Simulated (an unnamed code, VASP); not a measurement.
**Two plane-wave programs on Al4P4CO**

Contents of INCAR:

```
PREC = Accurate ; ENCUT = 520
EDIFF = 1E-6 ; ISMEAR = 0
SIGMA = 0.05 ; LREAL = False
LASPH = True ; NELM = 120
ALGO = Normal ; ISIF = 2
LWAVE = False ; LCHARG = False
LDIPOL = True ; IDIPOL = 3
DIPOL = 0.5 0.5 0.230 ; GGA = PE
IVDW = 12 ; NBANDS = 32
GGA_COMPAT = False ; NELMDL = -8
```

File KPOINTS:

```
Automatic mesh
0
Gamma
  6 6 1
```

File POSCAR:

```
Al4P4CO
1.0
    7.8526112915     -0.0000000001      0.0000000000
   -3.9263056457      6.8005608646      0.0000000000
    0.0000000000      0.0000000000     18.0087508995
Al P C O
4 4 1 1
Direct
    0.1666666667      0.3333333333      0.2226001638
    0.1666666667      0.8333333333      0.2226001638
    0.6666666667      0.3333333333      0.2226001638
    0.6666666667      0.8333333333      0.2226001638
    0.3333333333      0.1666666667      0.2221142389
    0.3333333333      0.6666666667      0.2221142389
    0.8333333333      0.1666666667      0.2221142389
    0.8333333333      0.6666666667      0.2221142389
    0.5000000000      0.5000000000      0.2387034461
    0.5603070749      0.4396929251      0.2842504066
```

Input for the unnamed code:

```yaml
crystal:
  lattice:
    - [7.8526112915, -1.0e-10, 0.0]
    - [-3.9263056457, 6.8005608646, 0.0]
    - [0.0, 0.0, 18.0087508995]
  atoms:
    - { symbol: Al, position: [0.1666666667, 0.3333333333, 0.2226001638] }
    - { symbol: Al, position: [0.1666666667, 0.8333333333, 0.2226001638] }
    - { symbol: Al, position: [0.6666666667, 0.3333333333, 0.2226001638] }
    - { symbol: Al, position: [0.6666666667, 0.8333333333, 0.2226001638] }
    - { symbol: P, position: [0.3333333333, 0.1666666667, 0.2221142389] }
    - { symbol: P, position: [0.3333333333, 0.6666666667, 0.2221142389] }
    - { symbol: P, position: [0.8333333333, 0.1666666667, 0.2221142389] }
    - { symbol: P, position: [0.8333333333, 0.6666666667, 0.2221142389] }
    - { symbol: C, position: [0.5, 0.5, 0.2387034461] }
    - { symbol: O, position: [0.5603070749, 0.4396929251, 0.2842504066] }
basis:
  ecutwfc: 420
kpoints:
  mp_grid: { grid: [6, 6, 1] }
hamiltonian:
  xc: pbe
  pseudopotentials: { kind: paw, paw: { folder: soft_1 } }
  dispersion: d3bj
scf:
  occupations: { method: gaussian, width: 0.05 }
output:
  forces: true
  eigenvalues: true
efield:
  axis: 3
  dipole_correction: true
  ramp_width: 0.04
```

Alike in both runs: task single point; functional PBE; dispersion D3(BJ); k mesh 6 × 6 × 1; occupations gaussian, width 0.05 eV; no spin polarisation.

|  | VASP | unnamed code |
| --- | --- | --- |
| version | VASP 6.6.1 | unnamed code |
| potentials or method | VASP PAW PBE potentials, release 64 (Al, P, C, O) | scalar-relativistic, plane waves, PAW |
| plane-wave cutoff (eV) | 520 | 420 |
| valence electrons in the cell | 42 | 42 |

|  | VASP | unnamed code | unnamed code less VASP |
| --- | --- | --- | --- |
| gap on the k mesh at the Fermi level (eV) | 0.45 | 0.45 | -0.004 |
| least direct gap on the mesh (eV) | 0.45 | 0.45 | -0.004 |
| rms of the force components (eV/Å) | 2.270 | 2.121 | -0.1488 |

Atom by atom the forces differ by 0.207 eV/Å (rms over components).

Noted on VASP's run: the standard files for N, O and F lose accuracy on very short bonds.

Time and hardware:

- unnamed code: 74 s of wall time on 1 thread of an Arm Neoverse V1, started by `dft run input.yaml --threads 1 --pin off --max-ram 3072MiB --backend cpu --events-out ev --progress --plain --runs-dir out`.

Each run was timed once on a host shared with other jobs, which can slow it. A time includes anything else that the run computed. The unnamed code was a development build. These times show the scale of the cost.
